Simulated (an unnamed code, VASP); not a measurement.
One calculation of CsCl, two programs

File INCAR:

```
ALGO = Normal ; EDIFF = 1E-6
ENCUT = 500 ; GGA = PS
GGA_COMPAT = F ; ISIF = 2
ISMEAR = 0 ; ISPIN = 2
LASPH = T ; LCHARG = F
LORBIT = 11 ; LREAL = F
LWAVE = F ; MAGMOM = 0 0
NBANDS = 19 ; NELM = 200
PREC = Accurate ; SIGMA = 0.1
```

KPOINTS

```
k-points
0
Gamma
  2 2 2
```

Contents of POSCAR:

```
CsCl
1.0
    0.0000000000      3.4983496952      3.4983496952
    3.4983496952      0.0000000000      3.4983496952
    3.4983496952      3.4983496952      0.0000000000
Cs Cl
1 1
Direct
    0.0000000000      0.0000000000      0.0000000000
    0.5000000000      0.5000000000      0.5000000000
```

Input for the unnamed code:

```yaml
crystal:
  lattice:
    - [0.0, 3.4983496952, 3.4983496952]
    - [3.4983496952, 0.0, 3.4983496952]
    - [3.4983496952, 3.4983496952, 0.0]
  atoms:
    - { symbol: Cs, position: [0.0, 0.0, 0.0] }
    - { symbol: Cl, position: [0.5, 0.5, 0.5] }
basis:
  ecutwfc: 640
kpoints:
  mp_grid: { grid: [2, 2, 2] }
hamiltonian:
  xc: pbesol
scf:
  occupations: { method: gaussian, width: 0.1 }
  max_iter: 20
output:
  forces: false
  stress: false
  eigenvalues: true
magnetization:
  spin_polarized: true
  initial_magnetization: 2.0
```

Alike in both runs: task single point; functional PBEsol; k mesh 2 × 2 × 2; occupations gaussian, width 0.1 eV; collinear spin.

|  | VASP | unnamed code |
| --- | --- | --- |
| version | VASP 6.6.1 | unnamed code |
| potentials or method | VASP PAW PBE potentials, release 64 (Cs_sv, Cl), cutoff 500 eV | scalar-relativistic, plane waves, PAW |
| valence electrons in the cell | 16 | 16 |

```tsv
	VASP	unnamed code	unnamed code less VASP
gap on the k mesh at the Fermi level (eV)	4.77	4.79	+0.011
least direct gap on the mesh (eV)	4.79	4.81	+0.014
net moment per atom (μB)	0.00	0.00	0.000
```

VASP's potentials were made for PBE, not for PBEsol. The unnamed code's warnings: magnetization residual over threshold, seeded moment not kept.

The k mesh is coarse, so the values compare programs but aren't converged. Neither program's run includes spin-orbit coupling.

How long it took:

- unnamed code: 4.3 s of wall time on 1 thread (processor not recorded), started by `dft run input.yaml --threads 1 --pin off --max-ram 1331MiB --backend cpu --events-out ev --progress --plain --runs-dir out`.

Each time is that of a single run on a shared host, so it is rough. A run may also have computed things that aren't shown. The unnamed code was a development build.
